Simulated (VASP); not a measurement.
SnSe5: single point with PBE

Crystal: SnSe5.

```
Sn Se
1.0
     6.47248    0.00000    0.00000
    -3.23624    5.60533    0.00000
     0.00000    0.00000    3.91396
Sn Se
1 5
Direct
  0.00000 0.00000 0.50000
  0.33333 0.66667 0.50000
  0.00000 0.65042 0.00000
  0.65042 0.00000 0.00000
  0.34958 0.34958 0.00000
  0.66667 0.33333 0.50000
```

The cell was generated, and may not be a known phase.

```yaml
Program: VASP 6.6.1
Task: single point
Functional: PBE
Potentials_or_basis: VASP PAW PBE potentials, release 64 (Sn_d, Se)
Cutoff: 520 eV
k_mesh: 6 × 6 × 10
Occupations: gaussian, width 0.1 eV
Spin: no spin polarisation
Dipole_correction: no
Further_INCAR_settings: ALGO = Fast; EDIFF = 1e-07; NBANDS = 31
```

```
Pressure               : 0.0 GPa
Band gap on the k mesh : zero (bands 22 and 23 overlap by 0.63 eV)
```

Forces in eV/Å, atoms in the order of the input:
```
Sn   0.000  0.000  0.000
Se   0.000  0.000  0.000
Se   0.001 -0.002  0.000
Se  -0.003  0.000  0.000
Se   0.001  0.002  0.000
Se   0.000  0.000  0.000
```

Levels at points of the mesh, in eV from the Fermi level:
```
           k point  band 19  band 20  band 21  band 22  band 23  band 24  band 25  band 26
(0.00, 0.00, 0.00)    -1.63    -1.63    -1.00    -1.00     0.12     0.73     1.08     1.08
(0.50, 0.00, 0.00)    -2.35    -2.07    -0.15    -0.15     0.34     0.84     1.14     1.57
(0.00, 0.00, 0.50)    -2.95    -0.66    -0.66    -0.42    -0.05     0.62     0.62     3.13
(0.50, 0.00, 0.50)    -1.81    -1.73    -1.42    -0.52    -0.35     1.41     1.63     1.69
```

It took 3.1 min on 1 thread of Oxide Virtual Turin-like Processor, with other jobs on the host, peak memory 0.31 GiB.

Caveat: semilocal functionals underestimate gaps, and a narrow one can read as zero; spin-orbit coupling is left out, which moves the levels of the heavy elements.
